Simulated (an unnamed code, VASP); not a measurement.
## CsGe3: VASP beside the unnamed code

File INCAR:

```
  ALGO = Normal
  EDIFF = 1E-6
  EDIFFG = -0.01
  ENCUT = 600
  GGA = PE
  IBRION = 2
  ISIF = 3
  ISMEAR = 0
  LASPH = T
  LCHARG = F
  LREAL = F
  LWAVE = F
  NELM = 100
  NSW = 100
  PREC = Accurate
  SIGMA = 0.1
```

The input KPOINTS:

```
k-points
0
Gamma
  8 8 8
```

Contents of POSCAR:

```
CsGe3
1.0
    6.0898249064      0.0000000000      0.0000000000
    0.0000000000      6.0898249064      0.0000000000
    0.0000000000      0.0000000000      6.0898249064
Cs Ge
1 3
Direct
    0.5000000000      0.5000000000      0.5000000000
    0.0000000000      0.5000000000      0.5000000000
    0.5000000000      0.0000000000      0.5000000000
    0.5000000000      0.5000000000      0.0000000000
```

Input for the unnamed code:

```yaml
crystal:
  lattice:
    - [6.0898249064, 0.0, 0.0]
    - [0.0, 6.0898249064, 0.0]
    - [0.0, 0.0, 6.0898249064]
  atoms:
    - { symbol: Cs, position: [0.5, 0.5, 0.5] }
    - { symbol: Ge, position: [0.0, 0.5, 0.5] }
    - { symbol: Ge, position: [0.5, 0.0, 0.5] }
    - { symbol: Ge, position: [0.5, 0.5, 0.0] }
basis:
  ecutwfc: 420
kpoints:
  mp_grid: { grid: [8, 8, 8] }
hamiltonian:
  xc: pbe
scf:
  occupations: { method: gaussian, width: 0.1 }
output:
  forces: true
  stress: true
  eigenvalues: true
relax:
  adjacent_minimum: "off"
  f_tol: 0.01
  max_steps: 80
  cell: { stress_tol: 0.05 }
```

Alike in both runs: task relaxation of cell and atoms; functional PBE; k mesh 8 × 8 × 8; occupations gaussian, width 0.1 eV; no spin polarisation.

```csv
,VASP,unnamed code
version,VASP 6.6.1,unnamed code
potentials or method,"VASP PAW PBE potentials, release 64 (Cs_sv, Ge_d)","scalar-relativistic, plane waves, PAW"
plane-wave cutoff (eV),600,420
valence electrons in the cell,51,51
```

|  | VASP | unnamed code | unnamed code less VASP |
| --- | --- | --- | --- |
| gap on the k mesh at the Fermi level, each at its own relaxed structure (eV) | none | none | - |
| relaxed volume (Å³/atom) | 57.06 | 56.46 | -0.597 |
| relaxed length of the cell vector where the two differ most in proportion (Å) | 6.111 | 6.090 | -0.0214 |

A gap of «none» marks a metal or a gap that the smearing closes.

Spin-orbit coupling is off throughout.

Run times:

|  | VASP | unnamed code |
| --- | --- | --- |
| wall time | not given | 32 s |
| run on | 1 core | 1 thread |
| processor | Intel Xeon Platinum 8259CL (Skylake/Cascade Lake) | Arm Neoverse V1 |
| launch command | `mpirun -np 1 vasp_std > vasp.out` | `dft run input.yaml --threads 1 --pin off --max-ram 2048MiB --backend cpu --events-out ev --progress --plain --runs-dir out` |

Each time is that of a single run on a host shared with other jobs, which can slow it. The unnamed code's time covers its whole relaxation, of 2 steps. The unnamed code was a development build. These times show the scale of the cost.
